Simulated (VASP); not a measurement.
Crystal: KCl.

```xyz
2
Lattice="3.7712 0.0000 0.0000 0.0000 3.7712 0.0000 0.0000 0.0000 3.7712" Properties=species:S:1:pos:R:3 pbc="T T T"
K     0.0000    0.0000    0.0000
Cl    1.8856    1.8856    1.8856
```

Base run:

- Program: VASP 6.6.1
- Functional: PBE-based screened hybrid with 20 % exact exchange
- Potentials or basis: VASP PAW PBE potentials, release 64 (K_sv, Cl)
- Cutoff: 400 eV
- k mesh: 4 × 4 × 4
- Occupations: gaussian, width 0.01 eV
- Spin: no spin polarisation

Its results: band gap on the k mesh 6.38 eV (least direct gap 6.61 eV); pressure 0.7 GPa.

Q: The run is repeated on the same cell with these changes: functional from PBE-based screened hybrid with 20 % exact exchange to PBE-based global hybrid with 15 % exact exchange; share of exact exchange from 0.2 to 0.15. What comes out?

A: Band gap on the k mesh 6.27 eV (least direct gap 6.49 eV); pressure 0.8 GPa.

Caveats: the structure was generated, so it needn't be the stable form of KCl; the PAW data sets were made with another functional, which shifts forces and pressure a little.

A k mesh can miss the band edges.

Cost: of two timed runs behind this (inputs of 2 atoms), the shorter took 2.3 min of wall time and the longer 3.1 min, on one MPI rank of Intel Xeon Platinum 8488C (Sapphire Rapids). Launch command: `mpirun -np 1 vasp_std > vasp.out`. The hosts were shared, so the times are rough.
